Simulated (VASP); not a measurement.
**Sn: single point with PBEsol**

The system is Sn.

```
Sn
1.0
     4.58866    0.00000    0.00000
     0.00000    6.48934    0.00000
     2.29433   -3.24467    2.33514
Sn
2
Direct
  0.00000 0.00000 0.00000
  0.50000 0.75000 0.00000
```

- Program: VASP 6.6.1
- Task: single point
- Functional: PBEsol
- Potentials or basis: VASP PAW PBE potentials, release 64 (Sn_d)
- Cutoff: 500 eV
- k mesh: 8 × 6 × 15
- Occupations: gaussian, width 0.1 eV
- Spin: no spin polarisation
- Dipole correction: no
- Further INCAR settings: ALGO = Normal; EDIFF = 1e-06; NBANDS = 21; ISYM = 0

```
Pressure               : 0.2 GPa
Largest force          : 0.144 eV/Å
Band gap on the k mesh : zero (bands 14 and 15 overlap by 0.23 eV)
```

Forces on the atoms (eV/Å):
```
Sn   0.005  0.143 -0.005
Sn  -0.005 -0.143  0.005
```

Stress tensor (GPa, compression positive):
```
 1.01 -0.02  0.00
-0.02  0.35 -0.01
 0.00 -0.01 -0.80
```

Levels at points of the mesh, in eV from the Fermi level:
```
           k point  band 12  band 13  band 14  band 15  band 16  band 17
(0.00, 0.00, 0.00)    -0.85     0.03     0.05     0.10     2.03     2.10
(0.50, 0.00, 0.00)    -7.51    -2.42    -2.42     0.77     0.77     7.55
(0.00, 0.50, 0.00)    -6.25    -1.12    -1.05    -0.07     3.16     3.24
(0.50, 0.50, 0.00)    -6.31    -1.18    -1.13    -0.18     3.08     3.24
```

Run time: 10 min on 1 thread of Oxide Virtual Turin-like Processor, with other jobs on the host, peak memory 0.5 GiB.

Caveat: the PAW data sets were made with another functional, which shifts forces and pressure a little; spin-orbit coupling is left out, which moves the levels of the heavy elements.
